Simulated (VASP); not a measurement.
# Al (C2/c) in VASP: notebook

The runs below take Al through single point, with PBE+D3(BJ).

Program: VASP 6.6.1. These are calculated values, not measurements. Logs are shortened: lines on timing, memory, paths and dates and some standing lists are left out, and cuts for length are marked.

## (1) The cell of the first run

It takes space group C2/c (No. 15, monoclinic). Conventional cell: a = 2.815 Å, b = 4.875 Å, c = 9.242 Å, α = 90.00°, β = 90.57°, γ = 90.00°. Within 3.7 Å of Al (site symmetry -1) lie 12 Al at 2.81 to 2.84 Å. Within 3.7 Å of Al (site symmetry 2) lie 12 Al at 2.81 to 2.84 Å.

## (2) Single point, PBE+D3(BJ) (shear of c along a, cell held: +1.0 %, then relaxed in part)

The input, INCAR:

```
SYSTEM = Al
  PREC = Accurate
  ENCUT = 520
  EDIFF = 1E-6
  ISMEAR = 0
  SIGMA = 0.1
  LREAL = .FALSE.
  LASPH = .TRUE.
  NELM = 80
  ALGO = Fast
  ISIF = 2
  LWAVE = .FALSE.
  LCHARG = .FALSE.
  GGA = PE
  IVDW = 12
  NBANDS = 14
```

The input, KPOINTS:

```
regular mesh
0
G
  24 24 6
  0 0 0
```

The input, POSCAR:

```
Al
1.0
    2.8147782361      0.0000000000      0.0000000000
   -1.4073891181      2.4376694585      0.0000000000
    0.0924179624      0.0000000000      9.2417962351
Al
4
Direct
    0.0000000000      0.0000000000      0.0000000000
    0.3333333334      0.6666666667      0.2500000000
    0.0000000000      0.0000000000      0.5000000000
    0.6666666667      0.3333333333      0.7500000000
```

Potentials or basis: VASP PAW PBE potentials, release 64 (Al).

Command:

```bash
$ cat potpaw_PBE.64/Al/POTCAR > POTCAR
$ mpirun -np 1 vasp_std > vasp.out
```

OUTCAR:

```text
SYSTEM = Al
   PREC = Accurate
   ENCUT = 520
   EDIFF = 1E-6
   ISMEAR = 0
   LREAL = .FALSE.
   LASPH = .TRUE.
   NELM = 80
   ISIF = 2
   GGA = PE
   IVDW = 12
 IVDW          = 12

 ion  position               nearest neighbor table
   1  0.000  0.000  0.000-   2 2.81   4 2.81   4 2.82   2 2.82   4 2.84   2 2.84
   2  0.333  0.667  0.250-   1 2.81   3 2.81   3 2.82   1 2.82   3 2.84   1 2.84
   3  0.000  0.000  0.500-   4 2.81   2 2.81   2 2.82   4 2.82   2 2.84   4 2.84
   4  0.667  0.333  0.750-   3 2.81   1 2.81   1 2.82   3 2.82   1 2.84   3 2.84

  LATTYP: Found a base centered monoclinic cell.
 ALAT       =     2.8147782361
 B/A-ratio  =     1.7320508076
 C/A-ratio  =     3.2834765435
 COS(beta)  =    -0.0099995000

  Lattice vectors:

 A1 = (  -1.4073891181,   2.4376694585,   0.0000000000)
 A2 = (  -1.4073891180,  -2.4376694585,   0.0000000000)
 A3 = (   0.0924179624,   0.0000000000,   9.2417962351)

Analysis of symmetry for initial positions (statically):
=====================================================================
 Subroutine PRICEL returns:
 Original cell was already a primitive cell.

 Routine SETGRP: Setting up the symmetry group for a
 base centered monoclinic supercell.

 Subroutine GETGRP returns: Found  4 space group operations
 (whereof  2 operations were pure point group operations)
 out of a pool of  4 trial point group operations.

The static configuration has the point symmetry S_2 .
 The point group associated with its full space group is C_2h.

Analysis of symmetry for dynamics (positions and initial velocities):
=====================================================================
 Subroutine PRICEL returns:
 Original cell was already a primitive cell.

 Routine SETGRP: Setting up the symmetry group for a
 base centered monoclinic supercell.

 Subroutine GETGRP returns: Found  4 space group operations
 (whereof  2 operations were pure point group operations)
 out of a pool of  4 trial point group operations.

The dynamic configuration has the point symmetry S_2 .
 The point group associated with its full space group is C_2h.

 Subroutine INISYM returns: Found  4 space group operations
 (whereof  2 operations are pure point group operations),
 and found     1 'primitive' translations

----------------------------------------------------------------------------------------

                                     Primitive cell

  volume of cell :      63.4126

  direct lattice vectors                    reciprocal lattice vectors
     2.814778236  0.000000000  0.000000000     0.355267775  0.205113945 -0.003552678
    -1.407389118  2.437669458  0.000000000     0.000000000  0.410227891  0.000000000
     0.092417962  0.000000000  9.241796235     0.000000000  0.000000000  0.108204074

  length of vectors
     2.814778236  2.814778236  9.242258313     0.410243274  0.410227891  0.108204074

  position of ions in fractional coordinates (direct lattice)
     0.000000000  0.000000000  0.000000000
     0.333333333  0.666666667  0.250000000
     0.000000000  0.000000000  0.500000000
     0.666666667  0.333333333  0.750000000

  ion indices of the primitive-cell ions
   primitive index   ion index
                 1           1
                 2           2
                 3           3
                 4           4

----------------------------------------------------------------------------------------

 KPOINTS: regular mesh

Automatic generation of k-mesh.
 Grid dimensions read from file:
 generate k-points for:   24   24    6

 Generating k-lattice:

  Cartesian coordinates                     Fractional coordinates (reciprocal lattice)
     0.014802824  0.008546414 -0.000148028     0.041666667 -0.000000000  0.000000000
     0.000000000  0.017092829  0.000000000     0.000000000  0.041666667  0.000000000
     0.000000000  0.000000000  0.018034012     0.000000000  0.000000000  0.166666667

  Length of vectors
     0.017093470  0.017092829  0.018034012

  Shift w.r.t. Gamma in fractional coordinates (k-lattice)
     0.000000000  0.000000000  0.000000000

 Subroutine IBZKPT returns following result:
 ===========================================

 Found    914 irreducible k-points:

 Following reciprocal coordinates:
            Coordinates               Weight
  0.000000  0.000000  0.000000      1.000000
  0.041667  0.000000 -0.000000      4.000000
  0.083333  0.000000  0.000000      4.000000
  0.125000  0.000000 -0.000000      4.000000
  0.166667  0.000000  0.000000      4.000000
  0.208333  0.000000 -0.000000      4.000000
[... 16 lines left out ...]
  0.375000  0.041667 -0.000000      4.000000
  0.416667  0.041667 -0.000000      4.000000
 [... further k-points ...]
   k-points           NKPTS =    914   k-points in BZ     NKDIM =    914   number of bands    NBANDS=     14
   number of dos      NEDOS =    301   number of ions     NIONS =      4
   total plane-waves  NPLWV =  40320
   dimension x,y,z NGX =    24 NGY =   24 NGZ =   70
   dimension x,y,z NGXF=    48 NGYF=   48 NGZF=  140
   ions per type =               4
   NGX,Y,Z   is equivalent  to a cutoff of  14.17, 14.17, 12.59 a.u.
   NGXF,Y,Z  is equivalent  to a cutoff of  28.35, 28.35, 25.18 a.u.
 SYSTEM =  Al
   PREC   = accura    normal or accurate (medium, high low for compatibility)
   ISTART =      0    job   : 0-new  1-cont  2-samecut
   ICHARG =      2    charge: 1-file 2-atom 10-const
   ISPIN  =      1    spin polarized calculation?
   LNONCOLLINEAR =      F non collinear calculations
   LSORBIT =      F    spin-orbit coupling
   LASPH  =      T    aspherical Exc in radial PAW
   ENCUT  =  520.0 eV  38.22 Ry    6.18 a.u.   5.23  5.23 17.18*2*pi/ulx,y,z
   NELM   =     80;   NELMIN=  2; NELMDL= -5     # of ELM steps
   EDIFF  = 0.1E-05   stopping-criterion for ELM
   LREAL  =      F    real-space projection
   EDIFFG = 0.1E-04   stopping-criterion for IOM
   NSW    =      0    number of steps for IOM
   IBRION =     -1    ionic relax: 0-MD 1-quasi-New 2-CG
   NFREE  =      0    steps in history (QN), initial steepest desc. (CG)
   ISIF   =      2    stress and relaxation
   ISYM   =      2    0-nonsym 1-usesym 2-fastsym
   POTIM  = 0.5000    time-step for ionic-motion
   TEBEG  =    0.0;   TEEND  =   0.0 temperature during run
   PSTRESS=    0.0 pullay stress
   NELECT =      12.0000    total number of electrons
   NUPDOWN=      -1.0000    fix difference up-down
   EMIN   =  10.00;   EMAX   =-10.00  energy-range for DOS
   EFERMI =   0.00;   METHOD = LEGACY
   ISMEAR =     0;   SIGMA  =   0.10  broadening in eV -4-tet -1-fermi 0-gaus
   EFERMI_NEDOS =   21; number of points for ismear=-14 and -15
   IALGO  =     68    algorithm
   IMIX   =      4    mixing-type and parameters
     AMIX     =   0.40;   BMIX     =  1.00
     AMIX_MAG =   1.60;   BMIX_MAG =  1.00
  volume/ion in A,a.u.               =      15.85       106.98
  Fermi-wavevector in a.u.,A,eV,Ry     =   0.939889  1.776134 12.019281  0.883392
  Thomas-Fermi vector in A             =   2.067247
   LORBIT       =      0    0 simple, 1 ext, 2 COOP (PROOUT), +10 PAW based schemes
   GGA     = PE    functional components
   LHFCALC =     F    Hartree Fock is set to
   AEXX    =    0.0000 exact exchange contribution
   IVDW    =    12    specifies the selected vdW correction
   LEPSILON=     F    determine dielectric tensor
   LRPA    =     F    only Hartree local field effects (RPA)
 non-spin polarized calculation
 RMM-DIIS sequential band-by-band and
 Gauss-broadening in eV      SIGMA  =   0.10
  energy-cutoff  :      520.00
  volume of cell :       63.41
 maximum number of plane-waves:      1726
 NGX is ok and might be reduce to    24

 number of electron      12.0000000 magnetization

 Free energy of the ion-electron system (eV)
  ---------------------------------------------------
  ext. energy  EPLUGINS =         0.00000000
  ---------------------------------------------------
  free energy    TOTEN  =       -14.90734915 eV

  energy without entropy =      -14.89980295  energy(sigma->0) =      -14.90357605

 E-fermi :   8.4230     XC(G=0): -10.3430

 val. band max:        8.4220924668   @ k =   0.0000   0.2083   0.5000
 cond. band min:       8.4235664300   @ k =  -0.2083   0.3750   0.3333
 fundamental gap:      0.0014739632
 Fermi energy:         8.4229992291

 k-point     1 :       0.0000    0.0000    0.0000
  band No.  band energies     occupation
      1      -2.9913      2.00000
      2      -1.2696      2.00000
      3      -1.2684      2.00000
      4       3.6414      2.00000
      5       3.9220      2.00000
      6      11.8401      0.00000
      7      11.8527      0.00000
      8      19.4877      0.00000
      9      19.4890      0.00000
     10      19.6280      0.00000
     11      19.6292      0.00000
     12      20.5629      0.00000
     13      20.5816      0.00000
     14      20.7242      0.00000

 k-point     2 :       0.0417    0.0000   -0.0000
  band No.  band energies     occupation
      1      -2.9481      2.00000
      2      -1.2310      2.00000
      3      -1.2216      2.00000
      4       3.6811      2.00000
      5       3.9644      2.00000
      6      11.8676      0.00000
      7      11.8955      0.00000
      8      18.3159      0.00000
      9      18.7099      0.00000
     10      19.6070      0.00000
     11      19.7723      0.00000
     12      19.8615      0.00000
     13      20.0532      0.00000
     14      20.1462      0.00000
[... 343 lines left out ...]
      1       0.8868      2.00000
      2       2.5138      2.00000
      3       2.5940      2.00000
      4       5.7418      2.00000
      5       7.0731      2.00000
      6       7.3153      2.00000
      7       7.7198      2.00000
      8       8.1784      1.99946
      9      12.0841      0.00000
     10      12.3941      0.00000
     11      13.7211      0.00000
     12      14.7266      0.00000
     13      15.1721      0.00000
     14      15.4522      0.00000

 k-point    24 :       0.4167    0.0417   -0.0000
  band No.  band energies     occupation
      1       1.7233      2.00000
      2       3.3245      2.00000
      3       3.4118      2.00000
      4       4.6715      2.00000
      5       6.2962      2.00000
      6       6.4273      2.00000
      7       8.1300      1.99997
      8       8.7077      0.00006
      9      10.9917      0.00000
     10      11.4052      0.00000
     11      13.5518      0.00000
     12      14.7822      0.00000
     13      15.0788      0.00000
     14      15.8201      0.00000

 [... further k-points ...]

------------------------ aborting loop because EDIFF is reached ----------------------------------------

 Edisp (eV)   -1.40233

 E8    (eV) :    -0.6274

  FORCE on cell =-STRESS in cart. coord.  units (eV):
  Direction    XX          YY          ZZ          XY          YZ          ZX
  --------------------------------------------------------------------------------------
  -------------------------------------------------------------------------------------
  Total      -0.08926    -0.07259     0.07534     0.00000     0.00000    -0.11124
  in kB      -2.25529    -1.83415     1.90345     0.00000     0.00000    -2.81048
  external pressure =       -0.73 kB  Pullay stress =        0.00 kB

 VOLUME and BASIS-vectors are now :
 -----------------------------------------------------------------------------
  energy-cutoff  :      520.00
  volume of cell :       63.41
      direct lattice vectors                 reciprocal lattice vectors
     2.814778236  0.000000000  0.000000000     0.355267775  0.205113945 -0.003552678
    -1.407389118  2.437669458  0.000000000     0.000000000  0.410227891  0.000000000
     0.092417962  0.000000000  9.241796235     0.000000000  0.000000000  0.108204074

 POSITION                                       TOTAL-FORCE (eV/Angst)
 -----------------------------------------------------------------------------------
      0.00000      0.00000      0.00000         0.000000      0.000000      0.000000
      0.02310      1.62511      2.31045         0.000000     -0.000597      0.000000
      0.04621      0.00000      4.62090         0.000000      0.000000      0.000000
      1.47670      0.81256      6.93135        -0.000000      0.000597      0.000000
 -----------------------------------------------------------------------------------
    total drift:                                0.000000     -0.000000     -0.000000

  FREE ENERGIE OF THE ION-ELECTRON SYSTEM (eV)
  ---------------------------------------------------
  free  energy   TOTEN  =       -16.3096804024 eV

  energy  without entropy=      -16.3021342068  energy(sigma->0) =      -16.30590730
```

Wall time 4.1 min (1 thread of Intel Xeon 6975P-C (Granite Rapids), shared host); peak memory 0.67 GiB.

Results:

```yaml
Free_energy: -16.3097 eV
Pressure: -0.1 GPa
Band_gap_on_the_k_mesh: zero (bands 6 and 7 overlap by 5.49 eV)
Dispersion_energy_per_atom: -0.351 eV
```

Caveat: the cell differs from its parent crystal (shear of c along a, cell held: +1.0 %, then relaxed in part).

[end of part 1 of 2]
